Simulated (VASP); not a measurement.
Write the native input for VASP 6.6.1 that does the following.

| Item | Value |
| --- | --- |
| Task | single point |
| Functional | LDA |
| Potentials or basis | VASP PAW LDA potentials, release 64 (Pb_d, I) |
| Cutoff | 500 eV |
| k mesh | 6 × 6 × 4 |
| Occupations | gaussian, width 0.01 eV |
| Spin | no spin polarisation |
| Dipole correction | no |
| Further INCAR settings | ALGO = Normal; EDIFF = 1e-06; NBANDS = 21 |

The structure of PbI2 lies in POSCAR:

```
PbI2
1.0
    4.5550000000      0.0000000000      0.0000000000
   -2.2775000000      3.9447460000      0.0000000000
    0.0000000000      0.0000000000      6.9770000000
Pb I
1 2
Direct
    0.0000000000      0.0000000000      0.0000000000
    0.3333333333      0.6666666667      0.2650000000
    0.6603291230      0.3206582460      0.7350000000
```

One way to write it, as run:

INCAR

```
SYSTEM = PbI2
PREC = Accurate ; ENCUT = 500
EDIFF = 1E-6 ; ISMEAR = 0
SIGMA = 0.01 ; LREAL = .False.
LASPH = .True. ; NELM = 120
ALGO = Normal ; ISIF = 2
LWAVE = .False. ; LCHARG = .True.
GGA = CA ; LELF = .True.
LVHAR = .True. ; NBANDS = 21
GGA_COMPAT = .False.
```

KPOINTS

```
regular mesh
0
Gamma
  6 6 4
  0 0 0
```

Potentials or basis: VASP PAW LDA potentials, release 64 (Pb_d, I).

Launch:

```console
$ cat potpaw_LDA.64/Pb_d/POTCAR potpaw_LDA.64/I/POTCAR > POTCAR
$ mpirun -np 1 vasp_std > vasp.out
```

It gave:

```
Pressure               : -1.0 GPa
Largest force          : 0.098 eV/Å
Band gap on the k mesh : 2.03 eV
```

Caveat: spin-orbit coupling is left out, which moves the levels of the heavy elements.

Run time: 40 s on 1 thread of Intel(R) Xeon(R) 6975P-C (Granite Rapids), on a shared host, peak memory 0.27 GiB.
